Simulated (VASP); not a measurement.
Wanted: the native input for a VASP 6.6.1 run.

| Quantity | Value |
| --- | --- |
| Task | single point |
| Functional | r2SCAN |
| Potentials or basis | VASP PAW PBE potentials, release 64 (Ba_sv, Ti_sv, O) |
| Cutoff | 660 eV |
| k mesh | 6 × 6 × 4 |
| Occupations | fermi-dirac, width 0.05 eV |
| Spin | no spin polarisation |
| Dipole correction | no |
| Further INCAR settings | ALGO = Normal; EDIFF = 1e-06; NBANDS = 28 |

Crystal: BaTiO3.

```
CELL_PARAMETERS angstrom
4.09190 0.00000 0.00000
0.00000 4.09190 0.00000
0.00000 0.00000 5.03561
ATOMIC_POSITIONS crystal
Ba 0.00000 0.00000 0.00000
Ti 0.50000 0.50000 0.50000
O 0.00000 0.50000 0.50000
O 0.50000 0.00000 0.50000
O 0.00000 0.00000 0.50000
```

One way to write it, as run:

POSCAR

```
BaTiO3
1.0
    4.0919046650      0.0000000000      0.0000000000
    0.0000000000      4.0919046650      0.0000000000
    0.0000000000      0.0000000000      5.0356130000
Ba Ti O
1 1 3
Direct
    0.0000000000      0.0000000000      0.0000000000
    0.5000000000      0.5000000000      0.5000000000
    0.0000000000      0.5000000000      0.5000000000
    0.5000000000      0.0000000000      0.5000000000
    0.0000000000      0.0000000000      0.5000000000
```

INCAR.step1

```
PREC     = Accurate       # precision mode
ENCUT    = 660            # plane-wave cutoff, eV
ISMEAR   = -1             # smearing method
SIGMA    = 0.05           # smearing width, eV
LREAL    = F              # projectors in reciprocal space
LASPH    = T              # aspherical terms in the spheres
NELM     = 120            # most SCF steps
NBANDS   = 28             # bands
GGA      = PE             # functional
ALGO     = Normal         # electronic algorithm
EDIFF    = 1E-5           # SCF threshold, eV
LWAVE    = T              # write WAVECAR
LCHARG   = F              # write CHGCAR
GGA_COMPAT= F
```

INCAR.step2

```
PREC     = Accurate       # precision mode
ENCUT    = 660            # plane-wave cutoff, eV
EDIFF    = 1E-6           # SCF threshold, eV
ISMEAR   = -1             # smearing method
SIGMA    = 0.05           # smearing width, eV
LREAL    = F              # projectors in reciprocal space
LASPH    = T              # aspherical terms in the spheres
NELM     = 120            # most SCF steps
ALGO     = Normal         # electronic algorithm
ISIF     = 2              # what is computed and relaxed
LWAVE    = F              # write WAVECAR
LCHARG   = F              # write CHGCAR
METAGGA  = R2SCAN         # meta-GGA
LMIXTAU  = T            
NBANDS   = 28             # bands
ISTART   = 1            
GGA_COMPAT= F
```

KPOINTS

```
Automatic mesh
0
Gamma
  6 6 4
```

Potentials or basis: VASP PAW PBE potentials, release 64 (Ba_sv, Ti_sv, O).

Command:

```bash
$ cat potpaw_PBE.64/Ba_sv/POTCAR potpaw_PBE.64/Ti_sv/POTCAR potpaw_PBE.64/O/POTCAR > POTCAR
$ cp INCAR.step1 INCAR
$ mpirun -np 1 vasp_std > vasp.out
$ cp INCAR.step2 INCAR
$ mpirun -np 1 vasp_std > vasp.out
```

It gave:

```json
{
 "Pressure": "-1.0 GPa",
 "Band gap on the k mesh": "zero (bands 20 and 21 overlap by 2.22 eV)"
}
```

Caveat: the PAW data sets were made with another functional, which shifts forces and pressure a little; spin-orbit coupling is left out, which moves the levels of the heavy elements.

It took 6.7 min on 1 thread of Intel(R) Xeon(R) Platinum 8375C CPU @ 2.90GHz (Ice Lake), on a shared host, peak memory 0.3 GiB.
